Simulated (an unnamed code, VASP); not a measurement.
## SiHCl3 in VASP and in the unnamed code

```
CELL_PARAMETERS angstrom
14.00000 0.00000 0.00000
0.00000 14.50000 0.00000
0.00000 0.00000 15.00000
ATOMIC_POSITIONS crystal
Cl 0.39889 0.61543 0.43113
Cl 0.39484 0.38505 0.43437
Cl 0.60343 0.49677 0.42566
Si 0.46751 0.49973 0.47552
H 0.47135 0.50117 0.57395
```

Alike in both runs: functional PBE; k mesh 1 × 1 × 1; occupations gaussian, width 0.005 eV; no spin polarisation.

The unnamed code relaxed the structure, and its values are those at the end. VASP's run is a single point on that final structure, the one shown.

|  | VASP | unnamed code |
| --- | --- | --- |
| version | VASP 6.6.1 | unnamed code |
| potentials or method | VASP PAW PBE potentials, release 64 (Cl, Si, H) | scalar-relativistic, plane waves, PAW |
| plane-wave cutoff (eV) | 400 | 420 |
| valence electrons in the cell | 26 | 26 |

The unnamed code gave:

```
gap on the k mesh at the Fermi level (eV) : 6.48
rms of the force components (eV/Å)        : 0.001
```

Estimate VASP's values.

gap on the k mesh at the Fermi level (eV): 6.53; rms of the force components (eV/Å): 0.024.

The functional is the same, so the differences come from potentials, cutoffs and numerics.

How long it took:

- unnamed code: 13 s of wall time on 4 threads of an Arm Neoverse V1, started by `dft run input.yaml --threads 4 --pin off --max-ram 11264MiB --backend cpu --events-out ev --progress --plain --runs-dir out`.

Each run was timed once on a shared host, so it is rough. The unnamed code's time covers its whole relaxation, of 4 steps. The unnamed code was a development build. These times show the scale of the cost.
